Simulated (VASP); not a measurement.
# Mg5Zn43O48 (P1) in VASP: single point with HSE06

Aim: the single point of Mg5Zn43O48 with HSE06.

All numbers are computed with VASP 6.6.1; they aren't measurements. Logs are shortened: lines on timing, memory, paths and dates and some standing lists are left out, and cuts for length are marked.

## Step 1: The cell of the first run

The typed cell holds 96 atoms: a = 9.703 Å, b = 11.206 Å, c = 10.407 Å, α = 90.00°, β = 90.00°, γ = 90.00°.

## Step 2: Single point, HSE06

Input file POSCAR:

```
Mg5Zn43O48
1.0
    9.7030710000      0.0000000000      0.0000000000
    0.0000000000     11.2056620000      0.0000000000
    0.0000000000      0.0000000000     10.4071570000
Zn Mg O
43 5 48
Direct
    0.1673010000      0.0835860000      0.2504230000
    0.9988860000      0.3336220000      0.7501790000
    0.5013030000      0.0833900000      0.7504090000
    0.3329100000      0.3327370000      0.2488290000
    0.3341220000      0.3338340000      0.7489570000
    0.1674460000      0.5830930000      0.2484740000
    0.1671840000      0.5825540000      0.7483230000
    0.0001010000      0.8333070000      0.2488120000
    0.0005090000      0.8332030000      0.7483230000
    0.8341560000      0.0832780000      0.2478700000
    0.8327410000      0.0840890000      0.7490310000
    0.6675310000      0.3341020000      0.2480940000
    0.6665980000      0.3336740000      0.7492040000
    0.5001370000      0.5829670000      0.2483700000
    0.5002020000      0.5828910000      0.7486870000
    0.3339260000      0.8331090000      0.2498520000
    0.8329510000      0.5833610000      0.2487580000
    0.8333960000      0.5840310000      0.7487720000
    0.6659920000      0.8329480000      0.2489830000
    0.6672550000      0.8341440000      0.7486300000
    0.9985300000      0.1681380000      0.4993020000
    0.0008960000      0.1648800000      0.9993990000
    0.3344730000      0.1667230000      0.5016340000
    0.1661750000      0.4161360000      0.4993930000
    0.1677400000      0.4181690000      0.9986750000
    0.0001860000      0.6664270000      0.4987000000
    0.9998240000      0.6668380000      0.9989440000
    0.6663050000      0.1667820000      0.4991770000
    0.6672120000      0.1666500000      0.9996330000
    0.5001750000      0.4165870000      0.4982450000
    0.4992640000      0.4173230000      0.9986460000
    0.3335750000      0.6654930000      0.4989710000
    0.3333280000      0.6677550000      0.9992280000
    0.1659270000      0.9162470000      0.4998880000
    0.1666320000      0.9172820000      0.9993350000
    0.8336570000      0.4166090000      0.4995150000
    0.8324850000      0.4170690000      0.9988910000
    0.6666700000      0.6668230000      0.4989240000
    0.6665920000      0.6668220000      0.9986810000
    0.5008600000      0.9175180000      0.5004590000
    0.4999550000      0.9160410000      0.9997300000
    0.8335550000      0.9169970000      0.4987360000
    0.8332440000      0.9163230000      0.9988720000
    0.1640710000      0.0831750000      0.7475920000
    0.0000810000      0.3335050000      0.2477280000
    0.5000040000      0.0838100000      0.2498100000
    0.3331970000      0.8322180000      0.7480100000
    0.3319360000      0.1671880000      0.9988290000
    0.0008610000      0.1664750000      0.1893340000
    0.9986070000      0.1676970000      0.6888860000
    0.3335520000      0.1662680000      0.1884750000
    0.3329800000      0.1661390000      0.6916210000
    0.1668780000      0.4167410000      0.1888690000
    0.1661730000      0.4159990000      0.6892380000
    0.0003010000      0.6666060000      0.1889980000
    0.0004540000      0.6665570000      0.6886780000
    0.6669460000      0.1668090000      0.1897070000
    0.6665990000      0.1671100000      0.6890150000
    0.4998360000      0.4163520000      0.1889010000
    0.5003190000      0.4167130000      0.6883760000
    0.3336990000      0.6668930000      0.1890760000
    0.3336420000      0.6657810000      0.6887810000
    0.1671950000      0.9166960000      0.1896330000
    0.1670710000      0.9165720000      0.6895920000
    0.8337450000      0.4171280000      0.1887260000
    0.8331210000      0.4173460000      0.6893280000
    0.6667050000      0.6666830000      0.1887100000
    0.6666370000      0.6671810000      0.6888800000
    0.4999530000      0.9170240000      0.1897950000
    0.4999290000      0.9168160000      0.6900080000
    0.8330980000      0.9162270000      0.1888530000
    0.8339040000      0.9171930000      0.6887940000
    0.1664990000      0.0837760000      0.4410520000
    0.1668960000      0.0832820000      0.9372490000
    0.9997660000      0.3338530000      0.4374990000
    0.0001720000      0.3331370000      0.9407060000
    0.4998260000      0.0834900000      0.4391250000
    0.4996290000      0.0835120000      0.9409240000
    0.3332570000      0.3328750000      0.4392690000
    0.3331790000      0.3336890000      0.9388760000
    0.1666670000      0.5828840000      0.4386940000
    0.1667020000      0.5843050000      0.9384860000
    0.9997840000      0.8331900000      0.4387250000
    0.0000360000      0.8335290000      0.9387800000
    0.8330460000      0.0833920000      0.4382900000
    0.8333700000      0.0831190000      0.9390820000
    0.6670510000      0.3333490000      0.4386090000
    0.6661440000      0.3334030000      0.9390090000
    0.5004950000      0.5831920000      0.4384090000
    0.4997900000      0.5838510000      0.9388200000
    0.3336340000      0.8332240000      0.4404730000
    0.3332150000      0.8338030000      0.9379600000
    0.8333450000      0.5834160000      0.4389070000
    0.8332860000      0.5836070000      0.9386890000
    0.6667300000      0.8335310000      0.4390240000
    0.6665560000      0.8332930000      0.9387350000
```

Input file INCAR.step1:

```
ALGO = Normal
EDIFF = 1E-5
ENCUT = 520
GGA = PE
ISIF = 2
ISMEAR = -1
LASPH = T
LCHARG = F
LREAL = Auto
LWAVE = T
NBANDS = 461
NCORE = 2
NELM = 80
PREC = Accurate
SIGMA = 0.05
```

Input file INCAR.step2:

```
ALGO = Normal
EDIFF = 1E-6
ENCUT = 520
GGA = PE
HFSCREEN = 0.2079
ISIF = 2
ISMEAR = -1
ISTART = 1
LASPH = T
LCHARG = F
LHFCALC = T
LREAL = Auto
LWAVE = F
NBANDS = 461
NELM = 80
PREC = Accurate
PRECFOCK = Fast
SIGMA = 0.05
```

Input file KPOINTS:

```
k-points
0
Gamma
  1 1 1
```

Potentials or basis: VASP PAW PBE potentials, release 64 (Zn, Mg, O).

Started as:

```sh
$ cat potpaw_PBE.64/Zn/POTCAR potpaw_PBE.64/Mg/POTCAR potpaw_PBE.64/O/POTCAR > POTCAR
$ cp INCAR.step1 INCAR
$ mpirun -np 8 vasp_gam > vasp.out
$ cp INCAR.step2 INCAR
$ mpirun -np 8 vasp_gam > vasp.out
```

OUTCAR:

```text
EDIFF = 1E-6
   ENCUT = 520
   GGA = PE
   HFSCREEN = 0.2079
   ISIF = 2
   ISMEAR = -1
   ISTART = 1
   LASPH = T
   LHFCALC = T
   LREAL = Auto
   NELM = 80
   PREC = Accurate
   PRECFOCK = Fast

 ion  position               nearest neighbor table
   1  0.167  0.084  0.250-  49 1.97  51 1.97  63 1.97  73 1.98  48 3.21  46 3.23  45 3.24
   2  0.999  0.334  0.750-  50 1.97  66 1.97  54 1.97  76 1.98  44 3.23
   3  0.501  0.083  0.750-  58 1.96  70 1.97  52 1.98  78 1.98  48 3.20  47 3.25  44 3.27
   4  0.333  0.333  0.249-  53 1.97  51 1.97  59 1.97  79 1.98  48 3.20  46 3.23  45 3.23
   5  0.334  0.334  0.749-  60 1.96  52 1.97  54 1.97  80 1.98  48 3.20  44 3.26
   6  0.167  0.583  0.248-  53 1.96  61 1.97  55 1.97  81 1.98  45 3.23
   7  0.167  0.583  0.748-  54 1.97  62 1.97  56 1.97  82 1.98  47 3.23
   8  0.000  0.833  0.249-  55 1.97  71 1.97  63 1.97  83 1.98
   9  0.001  0.833  0.748-  64 1.96  56 1.97  72 1.97  84 1.98  44 3.22  47 3.23
  10  0.834  0.083  0.248-  49 1.96  57 1.97  71 1.97  85 1.98  45 3.23  46 3.24
  11  0.833  0.084  0.749-  58 1.96  50 1.96  72 1.97  86 1.98  44 3.21
  12  0.668  0.334  0.248-  65 1.96  59 1.97  57 1.97  87 1.98  45 3.23  46 3.24
  13  0.667  0.334  0.749-  60 1.97  58 1.97  66 1.97  88 1.98
  14  0.500  0.583  0.248-  59 1.97  61 1.97  67 1.97  89 1.98
  15  0.500  0.583  0.749-  60 1.97  62 1.97  68 1.97  90 1.98  47 3.23
  16  0.334  0.833  0.250-  61 1.97  69 1.97  63 1.97  91 1.98  46 3.24
  17  0.833  0.583  0.249-  65 1.96  67 1.97  55 1.97  93 1.98  45 3.24
[... 82 lines left out ...]
  95  0.667  0.834  0.439-  38 1.97  42 1.97  40 1.97  19 1.98
  96  0.667  0.833  0.939-  39 1.97  43 1.97  41 1.97  20 1.98

  LATTYP: Found a simple orthorhombic cell.
 ALAT       =     9.7030710000
 B/A-ratio  =     1.0725632122
 C/A-ratio  =     1.1548572612

  Lattice vectors:

 A1 = (  -9.7030710000,   0.0000000000,   0.0000000000)
 A2 = (   0.0000000000,   0.0000000000,  10.4071570000)
 A3 = (   0.0000000000,  11.2056620000,   0.0000000000)

Analysis of symmetry for initial positions (statically):
=====================================================================
 Subroutine PRICEL returns:
 Original cell was already a primitive cell.

 Routine SETGRP: Setting up the symmetry group for a
 simple orthorhombic supercell.

 Subroutine GETGRP returns: Found  1 space group operations
 (whereof  1 operations were pure point group operations)
 out of a pool of  8 trial point group operations.

The static configuration has the point symmetry C_1 .

Analysis of symmetry for dynamics (positions and initial velocities):
=====================================================================
[... 290 lines left out ...]
   EFERMI_NEDOS =   21; number of points for ismear=-14 and -15
   IALGO  =     38    algorithm
   IMIX   =      1    mixing-type and parameters
     AMIX     =   0.40;   BMIX     =  1.00
     AMIX_MAG =   1.60;   BMIX_MAG =  1.00
  volume/ion in A,a.u.               =      11.79        79.54
  Fermi-wavevector in a.u.,A,eV,Ry     =   1.466865  2.771972 29.275543  2.151692
  Thomas-Fermi vector in A             =   2.582551
   LORBIT       =      0    0 simple, 1 ext, 2 COOP (PROOUT), +10 PAW based schemes
   GGA     = PE    functional components
   LHFCALC =     T    Hartree Fock is set to
   PRECFOCK=fast      Normal, Fast or Accurate (Low or Medium for compatibility)
   ENCUT4O =  -1.0   cutoff for four orbital integrals eV
   NKREDX  =     1    reduce k-point grid by
   NKREDY  =     1    reduce k-point grid by
   NKREDZ  =     1    reduce k-point grid by
   AEXX    =    0.2500 exact exchange contribution
   HFSCREEN=    0.2079 screening length (either q_TF or 0.3 A-1)
   HFSCREENC=   0.2079 screening length for correlation (either q_TF or 0.3 A-1)
   ENCUTFOCK=  -1.0 apply spherical cutoff to Coloumb kernel
   IVDW    =     0    specifies the selected vdW correction
   LEPSILON=     F    determine dielectric tensor
   LRPA    =     F    only Hartree local field effects (RPA)
 non-spin polarized calculation
  energy-cutoff  :      520.00
  volume of cell :     1131.56
 maximum number of plane-waves:     15234
  NGX = 40; NGY = 48; NGZ = 40

 number of electron     814.0000411 magnetization

 Free energy of the ion-electron system (eV)
  ---------------------------------------------------
  ext. energy  EPLUGINS =         0.00000000
  ---------------------------------------------------
  free energy    TOTEN  =      -557.96746098 eV

  energy without entropy =     -557.96746098  energy(sigma->0) =     -557.96746098

 E-fermi :   1.2731     XC(G=0):  -8.8568

 val. band max:        0.0457712253   @ k =   0.0000   0.0000   0.0000
 cond. band min:       2.7968992997   @ k =   0.0000   0.0000   0.0000
 fundamental gap:      2.7511280744
 Fermi energy:         1.2731278893

 k-point     1 :       0.0000    0.0000    0.0000
  band No.  band energies     occupation
      1     -19.3631      2.00000
      2     -19.0575      2.00000
      3     -19.0463      2.00000
      4     -19.0095      2.00000
      5     -18.9799      2.00000
      6     -18.9630      2.00000
[... 411 lines left out ...]
    418       6.8964      0.00000
    419       7.0287      0.00000
 [bands above 419 left out]

------------------------ aborting loop because EDIFF is reached ----------------------------------------

  FORCE on cell =-STRESS in cart. coord.  units (eV):
  Direction    XX          YY          ZZ          XY          YZ          ZX
  --------------------------------------------------------------------------------------
  -------------------------------------------------------------------------------------
  Total       23.5408932     20.2207642     16.9175265     -0.1363193      0.0593846      0.1218491
  in kB       33.3314867     28.6305251     23.9534798     -0.1930142      0.0840825      0.1725259
  external PRESSURE =      28.6384972 kB  Pullay stress =       0.0000000 kB

 VOLUME and BASIS-vectors are now :
 -----------------------------------------------------------------------------
  energy-cutoff  :      520.00
  volume of cell :     1131.56
      direct lattice vectors                 reciprocal lattice vectors
     9.703071000  0.000000000  0.000000000     0.103060155  0.000000000  0.000000000
     0.000000000 11.205662000  0.000000000     0.000000000  0.089240600  0.000000000
     0.000000000  0.000000000 10.407157000     0.000000000  0.000000000  0.096087721

 POSITION                                       TOTAL-FORCE (eV/Angst)
 -----------------------------------------------------------------------------------
      1.62333      0.93664      2.60619        -0.001942     -0.018769      0.000462
      9.69226      3.73846      7.80723         0.013869     -0.001549      0.013064
      4.86418      0.93444      7.80962        -0.032317     -0.017212      0.004361
      3.23025      3.72854      2.58960        -0.003796      0.003620      0.005182
      3.24201      3.74083      7.79451        -0.024461     -0.019488     -0.001942
      1.62474      6.53394      2.58591        -0.017757      0.008692      0.011296
[... 88 lines left out ...]
      6.46933      9.34027      4.56899        -0.006238      0.000335      0.018633
      6.46764      9.33760      9.76956         0.004598     -0.001359      0.005491
 -----------------------------------------------------------------------------------
    total drift:                               -0.036560     -0.023999      0.041049

  FREE ENERGIE OF THE ION-ELECTRON SYSTEM (eV)
  ---------------------------------------------------
  free  energy   TOTEN  =      -557.9674609780 eV

  energy  without entropy=     -557.9674609778  energy(sigma->0) =     -557.96746098
```

It took 33 min on 8 MPI ranks of AMD EPYC 7R43 (Zen 3), shared host; peak memory 0.74 GiB.

What came out:

```yaml
Free_energy: -557.9675 eV
Pressure: 2.9 GPa
Largest_force: 0.255 eV/Å
Band_gap_on_the_k_mesh: 2.75 eV
```

Forces on the atoms (eV/Å):
```
Zn  -0.002 -0.019  0.000
Zn   0.014 -0.002  0.013
Zn  -0.032 -0.017  0.004
Zn  -0.004  0.004  0.005
Zn  -0.024 -0.019 -0.002
Zn  -0.018  0.009  0.011
Zn  -0.015  0.011  0.005
Zn   0.002 -0.009 -0.007
Zn  -0.004  0.006  0.011
Zn  -0.013 -0.023  0.018
Zn   0.012 -0.039 -0.007
Zn  -0.012 -0.034  0.013
Zn   0.009 -0.010 -0.016
Zn   0.009  0.006  0.013
Zn   0.006  0.012 -0.008
Zn   0.000 -0.004  0.014
Zn   0.021  0.019  0.002
Zn   0.000  0.001 -0.002
Zn   0.022  0.005 -0.006
Zn  -0.004 -0.016 -0.001
Zn   0.012 -0.020 -0.032
Zn  -0.017  0.047 -0.006
Zn  -0.027  0.004 -0.028
Zn   0.000  0.012 -0.022
Zn  -0.029 -0.012  0.007
Zn  -0.003  0.021 -0.021
Zn   0.002  0.029  0.002
Zn   0.024  0.002 -0.023
Zn  -0.005 -0.001 -0.003
Zn   0.008  0.006 -0.005
Zn   0.013  0.006  0.006
Zn  -0.003  0.032 -0.018
Zn  -0.006  0.016 -0.008
Zn   0.008  0.012 -0.026
Zn   0.010 -0.003  0.000
Zn  -0.002  0.027 -0.025
Zn   0.022  0.010 -0.002
Zn   0.013  0.014 -0.012
Zn   0.011  0.008  0.002
Zn  -0.014 -0.019 -0.032
Zn  -0.004  0.017 -0.002
Zn  -0.006  0.002 -0.016
Zn  -0.004  0.007 -0.002
Mg   0.037  0.010 -0.005
Mg   0.010  0.004 -0.013
Mg   0.009 -0.013 -0.058
Mg   0.013  0.030 -0.001
Mg   0.021 -0.017 -0.029
O   -0.002  0.230  0.076
O    0.202 -0.122  0.097
O    0.176 -0.098 -0.126
O   -0.181 -0.101  0.076
O   -0.173 -0.122  0.067
O    0.013 -0.014  0.009
O   -0.008 -0.011 -0.002
O   -0.006 -0.004  0.009
O   -0.196 -0.103  0.068
O   -0.019  0.015  0.013
O   -0.002 -0.005 -0.006
O   -0.002 -0.005  0.000
O   -0.007  0.002  0.000
O   -0.004  0.236  0.076
O   -0.002  0.023 -0.002
O    0.173  0.091  0.136
O    0.175 -0.123  0.075
O   -0.006 -0.013  0.009
O   -0.013 -0.007 -0.008
O   -0.006 -0.002  0.013
O   -0.008  0.228  0.071
O   -0.189 -0.111  0.083
O   -0.002  0.017  0.006
O   -0.009  0.006  0.014
O    0.013  0.005  0.022
O    0.172  0.106 -0.126
O    0.001 -0.008 -0.220
O    0.004 -0.008  0.000
O    0.004  0.004 -0.209
O   -0.173  0.121  0.083
O   -0.001  0.003  0.009
O    0.004 -0.224  0.078
O    0.013 -0.011  0.010
O    0.012 -0.018  0.006
O    0.018 -0.008  0.014
O    0.013 -0.018  0.005
O   -0.003  0.018  0.024
O   -0.006  0.010  0.000
O   -0.006 -0.002  0.007
O    0.004 -0.007  0.009
O   -0.017 -0.010  0.004
O    0.002 -0.017  0.004
O    0.006 -0.002  0.012
O   -0.007 -0.013 -0.210
O   -0.009 -0.024  0.008
O   -0.003 -0.017  0.005
O   -0.006  0.000  0.019
O    0.005 -0.001  0.005
```

Levels at points of the mesh, in eV from the valence-band top:
```csv
k point,band 405,band 406,band 407,band 408,band 409,band 410
"(0.00, 0.00, 0.00)",-0.06,-0.01,0.00,2.75,5.20,5.23
```

Caveat: the k points lie up to 0.65 Å⁻¹ apart; the PAW data sets were made with another functional, which shifts forces and pressure a little. A k mesh can miss the band edges.
